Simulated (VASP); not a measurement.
# Cu12C in VASP: single point with PBE

Aim: the single point of Cu12C with PBE.

Everything below comes from runs of VASP 6.6.1. Logs are shortened: lines on timing, memory, paths and dates and some standing lists are left out, and cuts for length are marked.

## 1. The cell of the first run

The cell holds a slab with vacuum, 13 atoms: a = 5.133 Å, b = 5.133 Å, c = 19.624 Å, α = 90.00°, β = 90.00°, γ = 120.00°.

## 2. Single point, PBE

Contents of INCAR:

```
PREC = Accurate ; ENCUT = 520
EDIFF = 1E-6 ; ISMEAR = 0
SIGMA = 0.1 ; LREAL = F
LASPH = T ; NELM = 100
ALGO = Normal ; ISIF = 2
LWAVE = F ; LCHARG = F
LDIPOL = T ; IDIPOL = 3
DIPOL = 0.5 0.5 0.323 ; GGA = PE
NBANDS = 80
```

Contents of KPOINTS:

```
regular mesh
0
Gamma
  6 6 1
```

Contents of POSCAR:

```
Cu12C
1.0
    5.1332392722      0.0000000000      0.0000000000
   -2.5666196361      4.4455156134      0.0000000000
    0.0000000000      0.0000000000     19.6236279128
Cu C
12 1
Direct
    0.3333333333      0.1666666667      0.2038359073
    0.3333333333      0.6666666666      0.2038359073
    0.8333333333      0.1666666667      0.2038359073
    0.8333333333      0.6666666666      0.2038359073
    0.1666666667      0.3333333333      0.3089002473
    0.1666666667      0.8333333333      0.3089002473
    0.6666666667      0.3333333333      0.3089002473
    0.6666666667      0.8333333333      0.3089002473
    0.0000000000      0.0000000000      0.4139717665
    0.0000000000      0.5000000000      0.4139717665
    0.5000000000      0.0000000000      0.4139717665
    0.5000000000      0.5000000000      0.4139717665
    0.1666666667      0.0833333334      0.4920481164
```

Potentials or basis: VASP PAW PBE potentials, release 64 (Cu, C).

The run is started by

```
$ cat potpaw_PBE.64/Cu/POTCAR potpaw_PBE.64/C/POTCAR > POTCAR
$ mpirun -np 1 vasp_std > vasp.out
```

OUTCAR:

```text
PREC = Accurate
   ENCUT = 520
   EDIFF = 1E-6
   ISMEAR = 0
   LREAL = F
   LASPH = T
   NELM = 100
   ISIF = 2
   GGA = PE

 ion  position               nearest neighbor table
   1  0.333  0.167  0.204-   5 2.54   6 2.54   7 2.54   2 2.57   4 2.57   3 2.57   3 2.57   4 2.57
                             2 2.57
   2  0.333  0.667  0.204-   5 2.54   6 2.54   8 2.54   1 2.57   3 2.57   4 2.57   4 2.57   3 2.57
                             1 2.57
   3  0.833  0.167  0.204-   7 2.54   8 2.54   5 2.54   4 2.57   2 2.57   1 2.57   1 2.57   2 2.57
                             4 2.57
   4  0.833  0.667  0.204-   7 2.54   8 2.54   6 2.54   3 2.57   1 2.57   2 2.57   2 2.57   1 2.57
                             3 2.57
   5  0.167  0.333  0.309-   1 2.54   2 2.54   3 2.54   9 2.54  12 2.54  10 2.54   8 2.57   6 2.57
                             6 2.57   8 2.57   7 2.57   7 2.57
   6  0.167  0.833  0.309-   2 2.54   1 2.54   4 2.54  10 2.54  11 2.54   9 2.54   7 2.57   5 2.57
                             5 2.57   7 2.57   8 2.57   8 2.57
   7  0.667  0.333  0.309-   3 2.54   4 2.54   1 2.54  11 2.54  10 2.54  12 2.54   8 2.57   6 2.57
                             8 2.57   6 2.57   5 2.57   5 2.57
   8  0.667  0.833  0.309-   4 2.54   3 2.54   2 2.54  12 2.54   9 2.54  11 2.54   7 2.57   5 2.57
                             7 2.57   5 2.57   6 2.57   6 2.57
   9  0.000  0.000  0.414-  13 1.70   5 2.54   8 2.54   6 2.54  12 2.57  10 2.57  10 2.57  12 2.57
                            11 2.57  11 2.57
  10  0.000  0.500  0.414-   6 2.54   7 2.54   5 2.54   9 2.57  11 2.57   9 2.57  11 2.57  12 2.57
                            12 2.57
  11  0.500  0.000  0.414-   7 2.54   6 2.54   8 2.54  10 2.57  12 2.57  12 2.57  10 2.57   9 2.57
                             9 2.57
  12  0.500  0.500  0.414-   8 2.54   5 2.54   7 2.54   9 2.57  11 2.57  11 2.57   9 2.57  10 2.57
                            10 2.57
  13  0.167  0.083  0.492-   9 1.70

  LATTYP: Found a hexagonal cell.
 ALAT       =     5.1332392722
 C/A-ratio  =     3.8228547068

  Lattice vectors:

 A1 = (   5.1332392722,   0.0000000000,   0.0000000000)
 A2 = (  -2.5666196361,   4.4455156134,   0.0000000000)
 A3 = (   0.0000000000,   0.0000000000,  19.6236279128)

Analysis of symmetry for initial positions (statically):
=====================================================================
 Subroutine PRICEL returns:
 Original cell was already a primitive cell.

 Routine SETGRP: Setting up the symmetry group for a
 hexagonal supercell.

 Subroutine GETGRP returns: Found  2 space group operations
 (whereof  2 operations were pure point group operations)
 out of a pool of 24 trial point group operations.

The static configuration has the point symmetry C_1h.

Analysis of symmetry for dynamics (positions and initial velocities):
=====================================================================
 Subroutine PRICEL returns:
 Original cell was already a primitive cell.

 Routine SETGRP: Setting up the symmetry group for a
 hexagonal supercell.

 Subroutine GETGRP returns: Found  2 space group operations
 (whereof  2 operations were pure point group operations)
 out of a pool of 24 trial point group operations.

The dynamic configuration has the point symmetry C_1h.

 Subroutine INISYM returns: Found  2 space group operations
 (whereof  2 operations are pure point group operations),
 and found     1 'primitive' translations

----------------------------------------------------------------------------------------

                                     Primitive cell

  volume of cell :     447.8091

  direct lattice vectors                    reciprocal lattice vectors
     5.133239272  0.000000000  0.000000000     0.194808764  0.112472893  0.000000000
    -2.566619636  4.445515613  0.000000000     0.000000000  0.224945785  0.000000000
     0.000000000  0.000000000 19.623627913     0.000000000  0.000000000  0.050958977

  length of vectors
     5.133239272  5.133239272 19.623627913     0.224945785  0.224945785  0.050958977

  position of ions in fractional coordinates (direct lattice)
     0.333333333  0.166666667  0.203835907
     0.333333333  0.666666667  0.203835907
[... 51 lines left out ...]

 Found     13 irreducible k-points:

 Following reciprocal coordinates:
            Coordinates               Weight
  0.000000  0.000000  0.000000      1.000000
  0.166667 -0.000000  0.000000      2.000000
  0.000000  0.166667  0.000000      4.000000
  0.333333  0.000000  0.000000      2.000000
  0.000000  0.333333  0.000000      4.000000
  0.500000 -0.000000  0.000000      1.000000
  0.000000  0.500000  0.000000      2.000000
  0.166667  0.166667  0.000000      4.000000
 -0.166667  0.333333  0.000000      2.000000
  0.333333  0.166667  0.000000      4.000000
 -0.166667  0.500000  0.000000      4.000000
  0.500000  0.333333  0.000000      4.000000
  0.333333  0.333333  0.000000      2.000000
   k-points           NKPTS =     13   k-points in BZ     NKDIM =     13   number of bands    NBANDS=     80
   number of dos      NEDOS =    301   number of ions     NIONS =     13
   total plane-waves  NPLWV = 240000
   dimension x,y,z NGX =    40 NGY =   40 NGZ =  150
   dimension x,y,z NGXF=    80 NGYF=   80 NGZF=  300
   ions per type =              12   1
   NGX,Y,Z   is equivalent  to a cutoff of  12.95, 12.95, 12.71 a.u.
   NGXF,Y,Z  is equivalent  to a cutoff of  25.91, 25.91, 25.42 a.u.
 SYSTEM =  unknown system
   PREC   = accura    normal or accurate (medium, high low for compatibility)
   ISTART =      0    job   : 0-new  1-cont  2-samecut
   ICHARG =      2    charge: 1-file 2-atom 10-const
   ISPIN  =      1    spin polarized calculation?
   LNONCOLLINEAR =      F non collinear calculations
   LSORBIT =      F    spin-orbit coupling
   LASPH  =      T    aspherical Exc in radial PAW
   ENCUT  =  520.0 eV  38.22 Ry    6.18 a.u.   9.54  9.54 36.49*2*pi/ulx,y,z
   NELM   =    100;   NELMIN=  2; NELMDL= -5     # of ELM steps
   EDIFF  = 0.1E-05   stopping-criterion for ELM
   LREAL  =      F    real-space projection
   EDIFFG = 0.1E-04   stopping-criterion for IOM
   NSW    =      0    number of steps for IOM
   IBRION =     -1    ionic relax: 0-MD 1-quasi-New 2-CG
   NFREE  =      0    steps in history (QN), initial steepest desc. (CG)
   ISIF   =      2    stress and relaxation
   ISYM   =      2    0-nonsym 1-usesym 2-fastsym
   POTIM  = 0.5000    time-step for ionic-motion
   TEBEG  =    0.0;   TEEND  =   0.0 temperature during run
   PSTRESS=    0.0 pullay stress
   NELECT =     136.0000    total number of electrons
   NUPDOWN=      -1.0000    fix difference up-down
   EMIN   =  10.00;   EMAX   =-10.00  energy-range for DOS
   EFERMI =   0.00;   METHOD = LEGACY
   ISMEAR =     0;   SIGMA  =   0.10  broadening in eV -4-tet -1-fermi 0-gaus
   EFERMI_NEDOS =   21; number of points for ismear=-14 and -15
   IALGO  =     38    algorithm
   IMIX   =      4    mixing-type and parameters
     AMIX     =   0.40;   BMIX     =  1.00
     AMIX_MAG =   1.60;   BMIX_MAG =  1.00
  volume/ion in A,a.u.               =      34.45       232.46
  Fermi-wavevector in a.u.,A,eV,Ry     =   1.100416  2.079484 16.475498  1.210915
  Thomas-Fermi vector in A             =   2.236827
   LORBIT       =      0    0 simple, 1 ext, 2 COOP (PROOUT), +10 PAW based schemes
   GGA     = PE    functional components
   LHFCALC =     F    Hartree Fock is set to
   AEXX    =    0.0000 exact exchange contribution
   IVDW    =     0    specifies the selected vdW correction
   LEPSILON=     F    determine dielectric tensor
   LRPA    =     F    only Hartree local field effects (RPA)
 non-spin polarized calculation
 Gauss-broadening in eV      SIGMA  =   0.10
  energy-cutoff  :      520.00
  volume of cell :      447.81
 maximum number of plane-waves:     12133
 NGX is ok and might be reduce to    40

 dipolmoment           0.000000      0.000000     -0.344528 electrons x Angstroem

 number of electron     136.0000023 magnetization

 dipolmoment           0.000000      0.000000      0.147603 electrons x Angstroem

 Free energy of the ion-electron system (eV)
  ---------------------------------------------------
  ext. energy  EPLUGINS =         0.00000000
  ---------------------------------------------------
  free energy    TOTEN  =       -45.85917604 eV

  energy without entropy =      -45.85078594  energy(sigma->0) =      -45.85498099

 E-fermi :  -0.9281     XC(G=0):  -5.1903

 val. band max:       -1.0729625457   @ k =   0.1667  -0.0000   0.0000
 cond. band min:      -0.8785317035   @ k =   0.0000   0.5000   0.0000
 fundamental gap:      0.1944308422
 Fermi energy:        -0.9280527919

 k-point     1 :       0.0000    0.0000    0.0000
  band No.  band energies     occupation
      1     -11.3266      2.00000
      2      -9.4023      2.00000
      3      -7.3844      2.00000
      4      -6.2949      2.00000
      5      -5.9792      2.00000
      6      -5.9315      2.00000
[... 1068 lines left out ...]
     79       3.9721      0.00000
     80       4.5800      0.00000

------------------------ aborting loop because EDIFF is reached ----------------------------------------

 vacuum level on the upper side and lower side of the slab       (xc-potential included)         0.483        -0.575

  FORCE on cell =-STRESS in cart. coord.  units (eV):
  Direction    XX          YY          ZZ          XY          YZ          ZX
  --------------------------------------------------------------------------------------
  -------------------------------------------------------------------------------------
  Total       -2.7785183     -3.5248322      1.1898776      0.6463268      1.4203658      2.4601454
  in kB       -9.9410189    -12.6111904      4.2571594      2.3124363      5.0818033      8.8019400
  external PRESSURE =      -6.0983500 kB  Pullay stress =       0.0000000 kB

 VOLUME and BASIS-vectors are now :
 -----------------------------------------------------------------------------
  energy-cutoff  :      520.00
  volume of cell :      447.81
      direct lattice vectors                 reciprocal lattice vectors
     5.133239272  0.000000000  0.000000000     0.194808764  0.112472893  0.000000000
    -2.566619636  4.445515613  0.000000000     0.000000000  0.224945785  0.000000000
     0.000000000  0.000000000 19.623627913     0.000000000  0.000000000  0.050958977

 POSITION                                       TOTAL-FORCE (eV/Angst)
 -----------------------------------------------------------------------------------
      1.28331      0.74092      4.00000         0.006478      0.003740     -0.089596
     -0.00000      2.96368      4.00000         0.025350      0.014636     -0.037522
      3.84993      0.74092      4.00000         0.005513     -0.067417     -0.020438
      2.56662      2.96368      4.00000        -0.055629      0.038483     -0.020438
      0.00000      1.48184      6.06174        -0.041434      0.049755     -0.059500
     -1.28331      3.70460      6.06174         0.022372     -0.060760     -0.059500
      2.56662      1.48184      6.06174        -0.007630     -0.004405     -0.011501
      1.28331      3.70460      6.06174         0.015516      0.008958     -0.057870
      0.00000      0.00000      8.12363        -1.103154     -0.636906     -1.268646
     -1.28331      2.22276      8.12363         0.025737      0.014860      0.249580
      2.56662      0.00000      8.12363        -0.303199      0.023165      0.629850
      1.28331      2.22276      8.12363        -0.131538     -0.274160      0.629850
      0.64165      0.37046      9.65577         1.541616      0.890053      0.115732
 -----------------------------------------------------------------------------------
    total drift:                                0.000040      0.000024     -0.006723

  FREE ENERGIE OF THE ION-ELECTRON SYSTEM (eV)
  ---------------------------------------------------
  free  energy   TOTEN  =       -45.8591760420 eV

  energy  without entropy=      -45.8507859398  energy(sigma->0) =      -45.85498099

 vacuum level on the upper side and lower side of the slab         4.898         3.765
```

Wall time 27 min (1 thread of Intel Xeon Platinum 8259CL at 2.50GHz (Skylake/Cascade Lake), shared host); peak memory 0.74 GiB.

Results:

* Free energy: -45.8592 eV
* Largest force: 1.798 eV/Å
* Band gap on the k mesh: zero (bands 68 and 69 overlap by 0.23 eV)

Forces on the atoms (eV/Å):
```
Cu   0.006  0.004 -0.090
Cu   0.025  0.015 -0.038
Cu   0.006 -0.067 -0.020
Cu  -0.056  0.038 -0.020
Cu  -0.041  0.050 -0.059
Cu   0.022 -0.061 -0.059
Cu  -0.008 -0.004 -0.012
Cu   0.016  0.009 -0.058
Cu  -1.103 -0.637 -1.269
Cu   0.026  0.015  0.250
Cu  -0.303  0.023  0.630
Cu  -0.132 -0.274  0.630
C    1.542  0.890  0.116
```

The gap in the log of VASP goes by the Fermi energy; the results here count the filled bands.